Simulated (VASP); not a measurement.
CsSc2, 3 atoms in the cell. It takes space group P6/mmm (No. 191, hexagonal). The conventional cell has a = 6.107 Å, b = 6.107 Å, c = 3.334 Å, α = 90.00°, β = 90.00°, γ = 120.00°. Cs (site symmetry 6/mmm) has 2 Cs at 3.33 Å and 12 Sc at 3.90 Å within 4.4 Å. Sc (site symmetry -6m2) has 5 Sc at 3.33 to 3.53 Å and 6 Cs at 3.90 Å within 4.4 Å. 

- Program: VASP 6.6.1
- Task: single point
- Functional: PBE
- Potentials or basis: VASP PAW PBE potentials, release 64 (Cs_sv, Sc_sv)
- Cutoff: 500 eV
- k mesh: 6 × 6 × 4
- Occupations: gaussian, width 0.1 eV
- Spin: no spin polarisation
- Dipole correction: no
- Further INCAR settings: ALGO = Normal; EDIFF = 1e-06; NBANDS = 22

Potentials or basis: VASP PAW PBE potentials, release 64 (Cs_sv, Sc_sv).

Command:

```sh
$ cat potpaw_PBE.64/Cs_sv/POTCAR potpaw_PBE.64/Sc_sv/POTCAR > POTCAR
$ mpirun -np 1 vasp_std > vasp.out
```

Hardware: 1 thread of Intel Xeon 8481C, with other jobs on the host.

Question: Estimate the wall time of this run.

Answer: It took 59 s on 1 thread of Intel Xeon 8481C (shared host), peak memory 0.24 GiB. Counts: scf iterations 14, k points 21.
